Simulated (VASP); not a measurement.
# MgI2 in VASP: further runs

The runs below take MgI2 through single point, with r2SCAN, PBE.

All numbers are computed with VASP 6.6.1; they aren't measurements. Logs are shortened: lines on timing, memory, paths and dates and some standing lists are left out, and cuts for length are marked.

## (1) The cell of the first run

Symmetry: C2/m, No. 12, monoclinic system. The conventional cell has a = 7.201 Å, b = 4.053 Å, c = 6.873 Å, α = 90.00°, β = 90.00°, γ = 90.00°. Within 3.8 Å of Mg (site symmetry 2/m) lie 6 I at 2.90 to 2.93 Å. Within 3.8 Å of I (site symmetry m) lie 3 Mg at 2.90 to 2.93 Å.

## (2) Single point, r2SCAN (uniaxial x strain -2.5%)

File POSCAR:

```
MgI2
1.0
    4.0532827332      0.0000000000      0.0000000000
   -2.0266413666      3.6002521186      0.0000000000
    0.0000000000      0.0000000000      6.8733252339
Mg I
1 2
Direct
    0.0000000000      0.0000000000      0.0000000000
    0.3330935451      0.6661870903      0.2448366846
    0.6669064549      0.3338129097      0.7551633154
```

File INCAR.step1:

```
PREC     = Accurate       # precision mode
ENCUT    = 520            # plane-wave cutoff, eV
ISMEAR   = 0              # smearing method
SIGMA    = 0.01           # smearing width, eV
LREAL    = False          # projectors in reciprocal space
LASPH    = True           # aspherical terms in the spheres
NELM     = 100            # most SCF steps
NBANDS   = 15             # bands
GGA      = PE             # functional
ALGO     = Normal         # electronic algorithm
EDIFF    = 1E-4           # SCF threshold, eV
LWAVE    = True           # write WAVECAR
LCHARG   = False          # write CHGCAR
```

File INCAR.step2:

```
PREC     = Accurate       # precision mode
ENCUT    = 520            # plane-wave cutoff, eV
EDIFF    = 1E-6           # SCF threshold, eV
ISMEAR   = 0              # smearing method
SIGMA    = 0.01           # smearing width, eV
LREAL    = False          # projectors in reciprocal space
LASPH    = True           # aspherical terms in the spheres
NELM     = 100            # most SCF steps
ALGO     = Normal         # electronic algorithm
ISIF     = 2              # what is computed and relaxed
LWAVE    = False          # write WAVECAR
LCHARG   = False          # write CHGCAR
METAGGA  = R2SCAN         # meta-GGA
LMIXTAU  = True         
NBANDS   = 15             # bands
ISTART   = 1
```

File KPOINTS:

```
regular mesh
0
Gamma
  12 12 4
```

Potentials or basis: VASP PAW PBE potentials, release 64 (Mg, I).

Run with:

```
> cat potpaw_PBE.64/Mg/POTCAR potpaw_PBE.64/I/POTCAR > POTCAR
> cp INCAR.step1 INCAR
> mpirun -np 1 vasp_std > vasp.out
> cp INCAR.step2 INCAR
> mpirun -np 1 vasp_std > vasp.out
```

OUTCAR:

```text
PREC = Accurate
   ENCUT = 520
   EDIFF = 1E-6
   ISMEAR = 0
   LREAL = False
   LASPH = True
   NELM = 100
   ISIF = 2
   METAGGA = R2SCAN
   ISTART = 1

 ion  position               nearest neighbor table
   1  0.000  0.000  0.000-   2 2.90   3 2.90   3 2.90   2 2.90   3 2.93   2 2.93
   2  0.333  0.666  0.245-   1 2.90   1 2.90   1 2.93
   3  0.667  0.334  0.755-   1 2.90   1 2.90   1 2.93

  LATTYP: Found a base centered orthorhombic cell.
 ALAT       =     4.0532827332
 B/A-ratio  =     1.7764623667
 C/A-ratio  =     1.6957428549

  Lattice vectors:

 A1 = (   2.0266413666,  -3.6002521186,   0.0000000000)
 A2 = (   2.0266413666,   3.6002521186,   0.0000000000)
 A3 = (   0.0000000000,   0.0000000000,   6.8733252339)

Analysis of symmetry for initial positions (statically):
=====================================================================
 Subroutine PRICEL returns:
 Original cell was already a primitive cell.

 Routine SETGRP: Setting up the symmetry group for a
 base centered orthorhombic supercell.

 Subroutine GETGRP returns: Found  4 space group operations
 (whereof  4 operations were pure point group operations)
 out of a pool of  8 trial point group operations.

The static configuration has the point symmetry C_2h.

Analysis of symmetry for dynamics (positions and initial velocities):
=====================================================================
 Subroutine PRICEL returns:
 Original cell was already a primitive cell.

 Routine SETGRP: Setting up the symmetry group for a
 base centered orthorhombic supercell.

 Subroutine GETGRP returns: Found  4 space group operations
 (whereof  4 operations were pure point group operations)
 out of a pool of  8 trial point group operations.

The dynamic configuration has the point symmetry C_2h.

 Subroutine INISYM returns: Found  4 space group operations
 (whereof  4 operations are pure point group operations),
 and found     1 'primitive' translations

----------------------------------------------------------------------------------------

                                     Primitive cell

  volume of cell :     100.3013

  direct lattice vectors                    reciprocal lattice vectors
     4.053282733  0.000000000  0.000000000     0.246713606  0.138879163  0.000000000
    -2.026641367  3.600252119  0.000000000     0.000000000  0.277758326  0.000000000
     0.000000000  0.000000000  6.873325234     0.000000000  0.000000000  0.145489987

  length of vectors
     4.053282733  4.131475589  6.873325234     0.283116628  0.277758326  0.145489987

  position of ions in fractional coordinates (direct lattice)
     0.000000000  0.000000000  0.000000000
     0.333093545  0.666187090  0.244836685
     0.666906455  0.333812910  0.755163315

  ion indices of the primitive-cell ions
   primitive index   ion index
                 1           1
                 2           2
                 3           3

----------------------------------------------------------------------------------------

 KPOINTS: regular mesh

Automatic generation of k-mesh.
 Grid dimensions read from file:
 generate k-points for:   12   12    4

 Generating k-lattice:

  Cartesian coordinates                     Fractional coordinates (reciprocal lattice)
     0.020559467  0.011573264  0.000000000     0.083333333  0.000000000  0.000000000
     0.000000000  0.023146527  0.000000000     0.000000000  0.083333333  0.000000000
     0.000000000  0.000000000  0.036372497     0.000000000  0.000000000  0.250000000

  Length of vectors
     0.023593052  0.023146527  0.036372497

  Shift w.r.t. Gamma in fractional coordinates (k-lattice)
     0.000000000  0.000000000  0.000000000

 Subroutine IBZKPT returns following result:
 ===========================================

 Found    164 irreducible k-points:

 Following reciprocal coordinates:
            Coordinates               Weight
  0.000000  0.000000  0.000000      1.000000
  0.083333  0.000000  0.000000      4.000000
  0.166667 -0.000000  0.000000      4.000000
  0.250000  0.000000  0.000000      4.000000
  0.333333  0.000000  0.000000      4.000000
  0.416667  0.000000  0.000000      4.000000
[... 16 lines left out ...]
  0.333333  0.166667  0.000000      4.000000
  0.416667  0.166667  0.000000      4.000000
 [... further k-points ...]
   k-points           NKPTS =    164   k-points in BZ     NKDIM =    164   number of bands    NBANDS=     15
   number of dos      NEDOS =    301   number of ions     NIONS =      3
   total plane-waves  NPLWV =  51840
   dimension x,y,z NGX =    30 NGY =   32 NGZ =   54
   dimension x,y,z NGXF=    60 NGYF=   64 NGZF=  108
   ions per type =               1   2
   NGX,Y,Z   is equivalent  to a cutoff of  12.30, 12.88, 13.06 a.u.
   NGXF,Y,Z  is equivalent  to a cutoff of  24.61, 25.75, 26.12 a.u.
 SYSTEM =  unknown system
   PREC   = accura    normal or accurate (medium, high low for compatibility)
   ISTART =      1    job   : 0-new  1-cont  2-samecut
   ICHARG =      0    charge: 1-file 2-atom 10-const
   ISPIN  =      1    spin polarized calculation?
   LNONCOLLINEAR =      F non collinear calculations
   LSORBIT =      F    spin-orbit coupling
   LASPH  =      T    aspherical Exc in radial PAW
   ENCUT  =  520.0 eV  38.22 Ry    6.18 a.u.   7.54  7.68 12.78*2*pi/ulx,y,z
   NELM   =    100;   NELMIN=  2; NELMDL=  0     # of ELM steps
   EDIFF  = 0.1E-05   stopping-criterion for ELM
   LREAL  =      F    real-space projection
   EDIFFG = 0.1E-04   stopping-criterion for IOM
   NSW    =      0    number of steps for IOM
   IBRION =     -1    ionic relax: 0-MD 1-quasi-New 2-CG
   NFREE  =      0    steps in history (QN), initial steepest desc. (CG)
   ISIF   =      2    stress and relaxation
   ISYM   =      2    0-nonsym 1-usesym 2-fastsym
   POTIM  = 0.5000    time-step for ionic-motion
   TEBEG  =    0.0;   TEEND  =   0.0 temperature during run
   PSTRESS=    0.0 pullay stress
   NELECT =      16.0000    total number of electrons
   NUPDOWN=      -1.0000    fix difference up-down
   EMIN   =  10.00;   EMAX   =-10.00  energy-range for DOS
   EFERMI =   0.00;   METHOD = LEGACY
   ISMEAR =     0;   SIGMA  =   0.01  broadening in eV -4-tet -1-fermi 0-gaus
   EFERMI_NEDOS =   21; number of points for ismear=-14 and -15
   IALGO  =     38    algorithm
   IMIX   =      4    mixing-type and parameters
     AMIX     =   0.40;   BMIX     =  1.00
     AMIX_MAG =   1.60;   BMIX_MAG =  1.00
  volume/ion in A,a.u.               =      33.43       225.62
  Fermi-wavevector in a.u.,A,eV,Ry     =   0.887863  1.677818 10.725481  0.788301
  Thomas-Fermi vector in A             =   2.009217
   LORBIT       =      0    0 simple, 1 ext, 2 COOP (PROOUT), +10 PAW based schemes
   METAGGA = R2SCAN    functional components
   LHFCALC =     F    Hartree Fock is set to
   AEXX    =    0.0000 exact exchange contribution
   IVDW    =     0    specifies the selected vdW correction
   LEPSILON=     F    determine dielectric tensor
   LRPA    =     F    only Hartree local field effects (RPA)
 non-spin polarized calculation
 Gauss-broadening in eV      SIGMA  =   0.01
  energy-cutoff  :      520.00
  volume of cell :      100.30
 maximum number of plane-waves:      2732
   NGX = 15   NGY = 15   NGZ = 25

 number of electron      15.9999998 magnetization

 Free energy of the ion-electron system (eV)
  ---------------------------------------------------
  ext. energy  EPLUGINS =         0.00000000
  ---------------------------------------------------
  free energy    TOTEN  =       -56.90549771 eV

  energy without entropy =      -56.90549771  energy(sigma->0) =      -56.90549771

 E-fermi :   2.3507     XC(G=0):  -8.6731

 val. band max:        2.2651846104   @ k =   0.0000   0.0000   0.0000
 cond. band min:       6.3200482657   @ k =   0.5000   0.0000   0.2500
 fundamental gap:      4.0548636553
 Fermi energy:         2.3507021421

 k-point     1 :       0.0000    0.0000    0.0000
  band No.  band energies     occupation
      1     -10.3080      2.00000
      2      -9.5423      2.00000
      3      -1.4739      2.00000
      4       1.7468      2.00000
      5       1.8669      2.00000
      6       2.1252      2.00000
      7       2.2045      2.00000
      8       2.2652      2.00000
      9       6.8358      0.00000
     10       7.7373      0.00000
     11       9.5119      0.00000
     12       9.7679      0.00000
     13      10.2310      0.00000
     14      10.8890      0.00000
     15      11.2101      0.00000

 k-point     2 :       0.0833    0.0000    0.0000
  band No.  band energies     occupation
      1     -10.2660      2.00000
      2      -9.5183      2.00000
      3      -1.4165      2.00000
      4       1.5201      2.00000
      5       1.6777      2.00000
      6       1.9488      2.00000
      7       2.1377      2.00000
      8       2.1941      2.00000
      9       7.1433      0.00000
     10       8.0316      0.00000
     11       9.2732      0.00000
     12       9.7105      0.00000
     13      10.5366      0.00000
     14      10.7940      0.00000
     15      11.1255      0.00000

 k-point     3 :       0.1667   -0.0000    0.0000
  band No.  band energies     occupation
      1     -10.1458      2.00000
      2      -9.4528      2.00000
      3      -1.2531      2.00000
      4       0.8028      2.00000
      5       1.3189      2.00000
      6       1.4458      2.00000
      7       2.0643      2.00000
      8       2.1178      2.00000
      9       7.6460      0.00000
     10       8.2991      0.00000
     11       9.2004      0.00000
     12       9.9567      0.00000
     13      10.0849      0.00000
     14      10.8793      0.00000
     15      11.3883      0.00000

 k-point     4 :       0.2500    0.0000    0.0000
  band No.  band energies     occupation
      1      -9.9652      2.00000
      2      -9.3663      2.00000
      3      -1.0275      2.00000
      4       0.0094      2.00000
      5       0.6463      2.00000
      6       1.1839      2.00000
      7       1.9280      2.00000
      8       1.9833      2.00000
      9       7.3914      0.00000
     10       8.3870      0.00000
     11       9.1532      0.00000
     12       9.9827      0.00000
     13      10.1479      0.00000
     14      11.0039      0.00000
     15      11.8004      0.00000
[... 307 lines left out ...]
 k-point    22 :       0.2500    0.1667    0.0000
  band No.  band energies     occupation
      1      -9.6926      2.00000
      2      -9.2763      2.00000
      3      -0.9457      2.00000
      4      -0.3562      2.00000
      5      -0.0458      2.00000
      6       0.8027      2.00000
      7       1.2310      2.00000
      8       1.6710      2.00000
      9       7.2666      0.00000
     10       9.0786      0.00000
     11       9.3064      0.00000
     12       9.6874      0.00000
     13      10.4448      0.00000
     14      10.6651      0.00000
     15      12.0962      0.00000

 k-point    23 :       0.3333    0.1667    0.0000
  band No.  band energies     occupation
      1      -9.5164      2.00000
      2      -9.2501      2.00000
      3      -1.2065      2.00000
      4      -0.5094      2.00000
      5       0.1350      2.00000
      6       0.4386      2.00000
      7       1.0931      2.00000
      8       1.4012      2.00000
      9       6.8984      0.00000
     10       8.7485      0.00000
     11       9.2459      0.00000
     12       9.7761      0.00000
     13      10.8157      0.00000
     14      11.6718      0.00000
     15      12.1803      0.00000

 k-point    24 :       0.4167    0.1667    0.0000
  band No.  band energies     occupation
      1      -9.4252      2.00000
      2      -9.2559      2.00000
      3      -1.3452      2.00000
      4      -0.5654      2.00000
      5       0.2113      2.00000
      6       0.3860      2.00000
      7       1.1158      2.00000
      8       1.1889      2.00000
      9       6.7545      0.00000
     10       8.6237      0.00000
     11       9.2003      0.00000
     12       9.8424      0.00000
     13      10.7950      0.00000
     14      12.0212      0.00000
     15      12.5090      0.00000

 [... further k-points ...]

------------------------ aborting loop because EDIFF is reached ----------------------------------------

  FORCE on cell =-STRESS in cart. coord.  units (eV):
  Direction    XX          YY          ZZ          XY          YZ          ZX
  --------------------------------------------------------------------------------------
  -------------------------------------------------------------------------------------
  Total        1.1967895      0.5556446      0.4753024      0.0000000     -0.0269874      0.0000000
  in kB       19.1170833      8.8756659      7.5923084      0.0000000     -0.4310871      0.0000000
  external PRESSURE =      11.8616859 kB  Pullay stress =       0.0000000 kB

 VOLUME and BASIS-vectors are now :
 -----------------------------------------------------------------------------
  energy-cutoff  :      520.00
  volume of cell :      100.30
      direct lattice vectors                 reciprocal lattice vectors
     4.053282733  0.000000000  0.000000000     0.246713606  0.138879163  0.000000000
    -2.026641367  3.600252119  0.000000000     0.000000000  0.277758326  0.000000000
     0.000000000  0.000000000  6.873325234     0.000000000  0.000000000  0.145489987

 POSITION                                       TOTAL-FORCE (eV/Angst)
 -----------------------------------------------------------------------------------
      0.00000      0.00000      0.00000         0.000000      0.000000      0.000000
     -0.00000      2.39844      1.68284         0.000000     -0.001603     -0.044808
      2.02664      1.20181      5.19048         0.000000      0.001603      0.044808
 -----------------------------------------------------------------------------------
    total drift:                                0.000000     -0.000000     -0.000000

  FREE ENERGIE OF THE ION-ELECTRON SYSTEM (eV)
  ---------------------------------------------------
  free  energy   TOTEN  =       -56.9054977074 eV

  energy  without entropy=      -56.9054977074  energy(sigma->0) =      -56.90549771
```

It took 29 min on 1 thread of Intel Xeon 8259CL, shared host; peak memory 0.41 GiB.

Results:

```
Free energy            : -56.9055 eV
Pressure               : 1.2 GPa
Largest force          : 0.045 eV/Å
Band gap on the k mesh : 4.05 eV (least direct gap 4.57 eV)
```

Forces on the atoms (eV/Å):
```
Mg   0.000  0.000  0.000
I    0.000 -0.002 -0.045
I    0.000  0.002  0.045
```

Levels at points of the mesh, in eV from the valence-band top:
```tsv
k point	band 5	band 6	band 7	band 8	band 9	band 10	band 11	band 12
(0.00, 0.00, 0.00)	-0.40	-0.14	-0.06	0.00	4.57	5.47	7.25	7.50
(0.50, 0.00, 0.00)	-2.00	-1.50	-1.02	-0.56	4.16	5.87	5.89	7.43
(0.00, 0.50, 0.00)	-2.08	-1.31	-1.02	-0.40	4.32	5.90	6.08	7.69
(0.00, 0.00, 0.50)	-0.41	-0.29	-0.22	-0.11	5.54	5.59	7.06	7.30
(0.50, 0.00, 0.50)	-1.33	-1.21	-0.92	-0.82	4.09	5.65	6.11	6.50
(0.00, 0.50, 0.50)	-1.27	-1.13	-0.92	-0.65	4.19	5.72	6.08	6.58
```

Caveat: the cell differs from its parent crystal (uniaxial x strain -2.5%); the PAW data sets were made with another functional, which shifts forces and pressure a little; spin-orbit coupling is left out, which moves the levels of the heavy elements.

## (3) Single point, PBE (shear xy strain +2.0%)

File INCAR:

```
PREC = Accurate
ENCUT = 520
EDIFF = 1E-6
ISMEAR = -1
SIGMA = 0.02
LREAL = F
LASPH = T
NELM = 100
ALGO = Normal
ISIF = 2
LWAVE = F
LCHARG = F
GGA = PE
NBANDS = 15
```

File KPOINTS:

```
Automatic mesh
0
Gamma
  12 12 4
```

File POSCAR:

```
MgI2
1.0
    4.1572130597      0.0415721306      0.0000000000
   -2.0426040087      3.5794660533      0.0000000000
    0.0000000000      0.0000000000      6.8733252339
Mg I
1 2
Direct
    0.0000000000      0.0000000000      0.0000000000
    0.3333333333      0.6666666667      0.2426220947
    0.6666666667      0.3333333333      0.7573779053
```

Potentials or basis: VASP PAW PBE potentials, release 64 (Mg, I).

Run with:

```
> cat potpaw_PBE.64/Mg/POTCAR potpaw_PBE.64/I/POTCAR > POTCAR
> mpirun -np 1 vasp_std > vasp.out
```

Wall time 8.6 min (1 thread of Intel Xeon 8259CL, shared host); peak memory 0.57 GiB.

The run converged. Its results:

- Free energy: -7.6970 eV
- Pressure: 1.1 GPa
- Largest force: 0.005 eV/Å
- Band gap on the k mesh: 3.45 eV (least direct gap 3.67 eV)

Forces on the atoms (eV/Å):
```
Mg   0.000  0.000  0.000
I    0.005 -0.001  0.002
I   -0.005  0.001 -0.002
```

Stress tensor (GPa, compression positive):
```
 1.00 -0.33  0.04
-0.33  1.01  0.00
 0.04  0.00  1.23
```

Levels at points of the mesh, in eV from the valence-band top:
```csv
k point,band 6,band 7,band 8,band 9,band 10,band 11
"(0.00, 0.00, 0.00)",-0.13,-0.06,0.00,3.67,4.74,6.57
"(0.50, 0.00, 0.00)",-1.32,-0.92,-0.41,3.68,5.39,5.51
"(0.00, 0.50, 0.00)",-1.40,-0.92,-0.47,3.61,5.31,5.50
"(0.50, 0.50, 0.00)",-1.48,-0.92,-0.53,3.54,5.22,5.49
"(0.00, 0.00, 0.50)",-0.33,-0.23,-0.16,4.62,4.83,6.39
"(0.50, 0.00, 0.50)",-1.14,-0.81,-0.65,3.55,5.23,5.65
"(0.00, 0.50, 0.50)",-1.13,-0.81,-0.71,3.51,5.19,5.67
"(0.50, 0.50, 0.50)",-1.13,-0.82,-0.78,3.47,5.16,5.69
```

Caveat: the cell differs from its parent crystal (shear xy strain +2.0%); spin-orbit coupling is left out, which moves the levels of the heavy elements. A k mesh can miss the band edges.
